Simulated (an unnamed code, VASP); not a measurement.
In3Se in VASP and in the unnamed code

The input INCAR:

```
ALGO     = Fast           # electronic algorithm
EDIFF    = 1E-7           # SCF threshold, eV
ENCUT    = 520            # plane-wave cutoff, eV
GGA      = PS             # functional
ISIF     = 2              # what is computed and relaxed
ISMEAR   = 0              # smearing method
IVDW     = 12             # dispersion correction
LASPH    = True           # aspherical terms in the spheres
LCHARG   = False          # write CHGCAR
LREAL    = False          # projectors in reciprocal space
LWAVE    = False          # write WAVECAR
NBANDS   = 30             # bands
NELM     = 100            # most SCF steps
PREC     = Accurate       # precision mode
SIGMA    = 0.15           # smearing width, eV
```

Contents of KPOINTS:

```
k-points
0
Gamma
  10 10 10
```

POSCAR

```
In3Se
1.0
    4.6155499004      0.0000000000      0.0000000000
    0.0000000000      4.6155499004      0.0000000000
    0.0000000000      0.0000000000      4.8043258913
In Se
3 1
Direct
    0.0000000000      0.5000000000      0.5000000000
    0.5000000000      0.0000000000      0.5000000000
    0.5000000000      0.5000000000      0.0000000000
    0.0000000000      0.0000000000      0.0000000000
```

Input for the unnamed code:

```yaml
crystal:
  lattice:
    - [4.6155499004, 0.0, 0.0]
    - [0.0, 4.6155499004, 0.0]
    - [0.0, 0.0, 4.8043258913]
  atoms:
    - { symbol: In, position: [0.0, 0.5, 0.5] }
    - { symbol: In, position: [0.5, 0.0, 0.5] }
    - { symbol: In, position: [0.5, 0.5, 0.0] }
    - { symbol: Se, position: [0.0, 0.0, 0.0] }
basis:
  ecutwfc: 420
kpoints:
  mp_grid: { grid: [10, 10, 10] }
hamiltonian:
  xc: pbesol
  pseudopotentials: { kind: paw, paw: { folder: soft_1 } }
  dispersion: d3bj
scf:
  occupations: { method: gaussian, width: 0.15 }
output:
  forces: true
  stress: true
  eigenvalues: true
```

Alike in both runs: task single point; functional PBEsol; dispersion D3(BJ); k mesh 10 × 10 × 10; occupations gaussian, width 0.15 eV; no spin polarisation.

|  | VASP | unnamed code |
| --- | --- | --- |
| version | VASP 6.6.1 | unnamed code |
| potentials or method | VASP PAW PBE potentials, release 64 (In_d, Se) | scalar-relativistic, plane waves, PAW |
| plane-wave cutoff (eV) | 520 | 420 |
| valence electrons in the cell | 45 | 55 |

|  | VASP | unnamed code | unnamed code less VASP |
| --- | --- | --- | --- |
| gap on the k mesh at the Fermi level (eV) | none | none | - |
| pressure (GPa) | -2.5 | -2.5 | 0.00 |
| traceless stress, the component that is largest in VASP (GPa) | -0.13 | -0.13 | +0.003 |

VASP's potentials were made for PBE, not for PBEsol, and the unnamed code warns of the same on its side. A gap of «none» marks a metal or a gap that the smearing closes. VASP's potentials hold 45 valence electrons a cell and the unnamed code's 55, so a difference there can come from the potentials and not from the codes.

Cost of the runs:

- unnamed code: 6.5 s of wall time on 2 threads of an Intel Xeon 6975P-C (Granite Rapids), started by `dft run input.yaml --threads 2 --pin off --max-ram 4096MiB --backend cpu --events-out ev --progress --plain --runs-dir out`.

Each time is that of a single run on a shared host, so it is rough. A time includes anything else that the run computed. The unnamed code was a development build. These times show the scale of the cost.
